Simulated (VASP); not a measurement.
Here is a VASP 6.6.1 calculation.

The input INCAR:

```
ALGO = Normal ; EDIFF = 1E-6
ENCUT = 600 ; GGA = PE
GGA_COMPAT = F ; ISIF = 2
ISMEAR = -4 ; ISYM = 0
IVDW = 12 ; LASPH = T
LCHARG = F ; LREAL = F
LWAVE = F ; NBANDS = 16
NELM = 120 ; PREC = Accurate
SIGMA = 0.1
```

Contents of KPOINTS:

```
Automatic mesh
0
Gamma
  2 2 2
  0.5 0.5 0.5
```

File POSCAR:

```
NbC
1.0
    0.0000000000      2.2540454612      2.2540454612
    2.2540454612      0.0000000000      2.2540454612
    2.2540454612      2.2540454612      0.0000000000
Nb C
1 1
Direct
    0.0000000000      0.0000000000      0.0000000000
    0.4889088306      0.5110911694      0.5110911694
```

Potentials or basis: VASP PAW PBE potentials, release 64 (Nb_sv, C).

Launch:

```console
$ cat potpaw_PBE.64/Nb_sv/POTCAR potpaw_PBE.64/C/POTCAR > POTCAR
$ mpirun -np 1 vasp_std > vasp.out
```

Task: What does it give for the pressure?

Result: -7.2 GPa.

Task: What does it give for the dispersion energy per atom?

Result: -0.476 eV.

Task: Estimate the largest force.

Result: 0.645 eV/Å.

Stress tensor (GPa, compression positive):
```
-6.80 -0.24  0.24
-0.24 -7.37  0.38
 0.24  0.38 -7.37
```

Caveat: the k points lie up to 1.21 Å⁻¹ apart; pairwise dispersion overbinds metals, which lowers pressure and volume.

The PBE+D3(BJ) single point behind this (2 atoms in its input) took 12 s on one MPI rank of Intel Xeon Platinum 8375C (Ice Lake). The host was shared with other jobs, which can slow a run.
